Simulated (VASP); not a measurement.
Crystal: CaSiI6.

```
Ca Si I
1.0
     0.00000    5.64450    5.64450
     5.64450    0.00000    5.64450
     5.64450    5.64450    0.00000
Ca Si I
1 1 6
Direct
  0.50000 0.50000 0.50000
  0.00000 0.00000 0.00000
  0.74762 0.25238 0.25238
  0.25238 0.74762 0.74762
  0.25238 0.74762 0.25238
  0.74762 0.25238 0.74762
  0.25238 0.25238 0.74762
  0.74762 0.74762 0.25238
```

| Quantity | Value |
| --- | --- |
| Program | VASP 6.6.1 |
| Task | relaxation of cell and atoms |
| Functional | PBEsol |
| Potentials or basis | VASP PAW PBE potentials, release 64 (Ca_sv, Si, I) |
| Cutoff | 600 eV |
| k mesh | 4 × 4 × 4 |
| Occupations | fermi-dirac, width 0.03 eV |
| Spin | no spin polarisation |

At the start: pressure 1.4 GPa; volume 44.96 Å³/atom.

Problem. Where does the relaxation end?

Solution. Over 5 steps the energy falls by 150.7 meV/atom and the volume is 47.24 Å³/atom (+5.1 %); space group Fm-3m (No. 225, to 0.1 Å) before and after.

The path:
```csv
step,energy change (eV),largest force (eV/Å),pressure (GPa),volume (Å³)
1,0.0000,1.7536,1.42,359.67
2,-0.7528,1.0074,-0.37,380.78
3,-1.0058,0.4679,-1.33,403.55
4,-1.2039,0.0505,-0.17,380.24
5,-1.2058,0.0072,-0.01,377.93
```

Final structure:
```xyz
8
Lattice="0.0000 5.7384 5.7384 5.7384 0.0000 5.7384 5.7384 5.7384 0.0000" Properties=species:S:1:pos:R:3 pbc="T T T"
Ca    5.7384    5.7384    5.7384
Si    0.0000    0.0000    0.0000
I     2.6705    5.7384    5.7384
I     8.8063    5.7384    5.7384
I     5.7384    2.6705    5.7384
I     5.7384    8.8063    5.7384
I     5.7384    5.7384    2.6705
I     5.7384    5.7384    8.8063
```

Caveat: the PAW data sets were made with another functional, which shifts forces and pressure a little.

Run time: the PBEsol cell relaxation behind this (8 atoms in its input) needed 15 min on one MPI rank of virtual AMD Turin. The command was `mpirun -np 1 vasp_std > vasp.out`. The host was shared with other jobs.
